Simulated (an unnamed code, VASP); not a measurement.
**One calculation of Ca3SiO5, two programs**

```xyz
18
Lattice="7.2509 0.0000 0.0000 -3.6255 6.2795 0.0000 0.0000 0.0000 5.5578" Properties=species:S:1:pos:R:3 pbc="T T T"
Ca    3.6255    4.3828    1.4767
Ca    1.6426    0.9484    1.4767
Ca   -1.9828    5.3311    4.2556
Ca    5.6083    0.9484    1.4767
Ca    1.9828    5.3311    4.2556
Ca    0.0000    1.8967    4.2556
Si    3.6255    2.0932    4.0884
Si    0.0000    4.1863    1.3095
O     3.6255    3.6508    4.6443
O     0.0000    0.0000    0.1354
O     0.0000    0.0000    2.9143
O     2.2765    1.3144    4.6443
O     3.6255    2.0932    2.4157
O     4.9744    1.3144    4.6443
O    -1.3489    4.9651    1.8654
O     0.0000    4.1863    5.1946
O     1.3489    4.9651    1.8654
O     0.0000    2.6287    1.8654
```

Alike in both runs: task electric field gradients; functional r2SCAN; k mesh 4 × 4 × 4; occupations fermi-dirac, width 0.02 eV; no spin polarisation.

```csv
,VASP,unnamed code
version,VASP 6.6.1,unnamed code
potentials or method,"VASP PAW PBE potentials, release 64 (Ca_sv, Si, O)","plane-wave PAW, scalar-relativistic"
plane-wave cutoff (eV),520,500
valence electrons in the cell,128,128
```

The unnamed code gave:

```
gap on the k mesh at the Fermi level (eV)                     : 3.31
pressure (GPa)                                                : -4.0
traceless stress, the component that is largest in VASP (GPa) : 0.03
rms of the force components (eV/Å)                            : 0.172
size of Vzz on the site where it differs most (V/Å²)          : 37.8
```

Problem. Estimate VASP's values.

Solution. gap on the k mesh at the Fermi level (eV): 3.29; pressure (GPa): -3.2; traceless stress, the component that is largest in VASP (GPa): -0.12; rms of the force components (eV/Å): 0.164; size of Vzz on the site where it differs most (V/Å²): 35.9.

VASP's potentials were made for PBE, not for r2SCAN. Atom by atom the forces differ by 0.028 eV/Å (rms over components).

Cost of the runs:

|  | VASP | unnamed code |
| --- | --- | --- |
| wall time | not given | 75 s |
| run on | 1 core | 1 thread |
| processor | Intel Xeon Platinum 8259CL (Skylake/Cascade Lake) | Arm Neoverse V1 |
| launch command | `mpirun -np 1 vasp_std > vasp.out` | `dft run input.yaml --threads 1 --pin off --max-ram 2560MiB --backend cpu --events-out ev --progress --plain --runs-dir out` |

Each time is that of a single run on a host shared with other jobs, which can slow it. A time includes anything else that the run computed. The unnamed code was a development build. These times show the scale of the cost.
